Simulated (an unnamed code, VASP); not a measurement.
**One calculation of Na4H, two programs**

The input INCAR:

```
PREC     = Accurate       # precision mode
ENCUT    = 400            # plane-wave cutoff, eV
EDIFF    = 1E-6           # SCF threshold, eV
ISMEAR   = 0              # smearing method
SIGMA    = 0.1            # smearing width, eV
LREAL    = False          # projectors in reciprocal space
LASPH    = True           # aspherical terms in the spheres
NELM     = 120            # most SCF steps
ALGO     = Normal         # electronic algorithm
ISIF     = 2              # what is computed and relaxed
LWAVE    = False          # write WAVECAR
LCHARG   = False          # write CHGCAR
LDIPOL   = True         
IDIPOL   = 3            
DIPOL    = 0.5 0.5 0.292
GGA      = PE             # functional
NBANDS   = 40             # bands
GGA_COMPAT= False        
NELMDL   = -8
```

File KPOINTS:

```
Automatic mesh
0
Gamma
  4 4 1
```

The input POSCAR:

```
Na4H
1.0
    7.2665054626      0.0000000000      0.0000000000
   -2.4221684875      6.8509270508      0.0000000000
    0.0000000000      0.0000000000     20.9665384335
Na H
8 2
Direct
    0.2500000000      0.2500000000      0.1907801811
    0.2500000000      0.7500000000      0.1907801811
    0.7500000000      0.2500000000      0.1907801811
    0.7500000000      0.7500000000      0.1907801811
    0.0000000000      0.0000000000      0.3322693660
    0.0000000000      0.5000000000      0.3322693660
    0.5000000000      0.0000000000      0.3322693660
    0.5000000000      0.5000000000      0.3322693660
    0.0128788514      0.3333333333      0.4147817944
    0.3204544820      0.3333333333      0.4147817944
```

Input for the unnamed code:

```yaml
crystal:
  lattice:
    - [7.2665054626, 0.0, 0.0]
    - [-2.4221684875, 6.8509270508, 0.0]
    - [0.0, 0.0, 20.9665384335]
  atoms:
    - { symbol: Na, position: [0.25, 0.25, 0.1907801811] }
    - { symbol: Na, position: [0.25, 0.75, 0.1907801811] }
    - { symbol: Na, position: [0.75, 0.25, 0.1907801811] }
    - { symbol: Na, position: [0.75, 0.75, 0.1907801811] }
    - { symbol: Na, position: [0.0, 0.0, 0.332269366] }
    - { symbol: Na, position: [0.0, 0.5, 0.332269366] }
    - { symbol: Na, position: [0.5, 0.0, 0.332269366] }
    - { symbol: Na, position: [0.5, 0.5, 0.332269366] }
    - { symbol: H, position: [0.0128788514, 0.3333333333, 0.4147817944] }
    - { symbol: H, position: [0.320454482, 0.3333333333, 0.4147817944] }
basis:
  ecutwfc: 420
kpoints:
  mp_grid: { grid: [4, 4, 1] }
hamiltonian:
  xc: pbe
scf:
  occupations: { method: gaussian, width: 0.1 }
output:
  forces: true
  eigenvalues: true
efield:
  axis: 3
  dipole_correction: true
  ramp_width: 0.04
```

Alike in both runs: task single point; functional PBE; k mesh 4 × 4 × 1; occupations gaussian, width 0.1 eV; no spin polarisation.

```csv
,VASP,unnamed code
version,VASP 6.6.1,unnamed code
potentials or method,"VASP PAW PBE potentials, release 64 (Na_pv, H)","scalar-relativistic, plane waves, PAW"
plane-wave cutoff (eV),400,420
valence electrons in the cell,58,74
```

The unnamed code gave:

| Property | Result |
| --- | --- |
| gap on the k mesh at the Fermi level (eV) | none |
| rms of the force components (eV/Å) | 0.234 |

Q: Which values does VASP return?

A: gap on the k mesh at the Fermi level (eV): none; rms of the force components (eV/Å): 0.232.

Atom by atom the forces differ by 0.002 eV/Å (rms over components). A gap of «none» marks a metal or a gap that the smearing closes. The functional is the same, so the differences come from potentials, cutoffs and numerics. VASP's potentials hold 58 valence electrons a cell and the unnamed code's 74, so a difference there can come from the potentials and not from the codes.

Cost of the runs:

|  | unnamed code | VASP |
| --- | --- | --- |
| wall time | 28 s | not given |
| run on | 1 thread | 1 core |
| processor | AMD EPYC 7R43 (Zen 3) | Intel Xeon 6975P-C (Granite Rapids) |
| launch command | `dft run input.yaml --threads 1 --pin off --max-ram 3072MiB --backend cpu --events-out ev --progress --plain --runs-dir out` | `mpirun -np 1 vasp_std > vasp.out` |

Each time is that of a single run on a shared host, so it is rough. A run may also have computed things that aren't shown. The unnamed code was a development build. These times show the scale of the cost.
